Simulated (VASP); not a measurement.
Write the native input for VASP 6.6.1 that does the following.

```
Task                   : single point
Functional             : PBE
Potentials or basis    : VASP PAW PBE potentials, release 64 (Cs_sv)
Cutoff                 : 520 eV
k mesh                 : 11 × 11 × 11
Occupations            : fermi-dirac, width 0.08 eV
Spin                   : no spin polarisation
Dipole correction      : no
Further INCAR settings : ALGO = Normal; EDIFF = 1e-07; NBANDS = 10
```

The structure of Cs lies in POSCAR:

```
Cs
1.0
    0.0000000000      3.1025335300      3.1025335300
    3.1025335300      0.0000000000      3.1025335300
    3.1025335300      3.1025335300      0.0000000000
Cs
1
Direct
    0.0000000000      0.0000000000      0.0000000000
```

This isn't the form of Cs at room conditions, which is bcc.

The input as run:

INCAR

```
PREC = Accurate
ENCUT = 520
EDIFF = 1E-7
ISMEAR = -1
SIGMA = 0.08
LREAL = False
LASPH = True
NELM = 100
ALGO = Normal
ISIF = 2
LWAVE = False
LCHARG = False
GGA = PE
NBANDS = 10
```

KPOINTS

```
regular mesh
0
Gamma
  11 11 11
```

Potentials or basis: VASP PAW PBE potentials, release 64 (Cs_sv).

Launch:

```console
$ cat potpaw_PBE.64/Cs_sv/POTCAR > POTCAR
$ mpirun -np 1 vasp_std > vasp.out
```

Results of the run:

```yaml
Pressure: 3.3 GPa
Band_gap_on_the_k_mesh: zero (an odd number of electrons rules out a gap without spin polarisation)
```

Caveat: the cell stands under pressure; spin-orbit coupling is left out, which moves the levels of the heavy elements.

Wall time 12 s on 1 thread of Intel(R) Xeon(R) 6975P-C (Granite Rapids), on a shared host, peak memory 0.21 GiB.
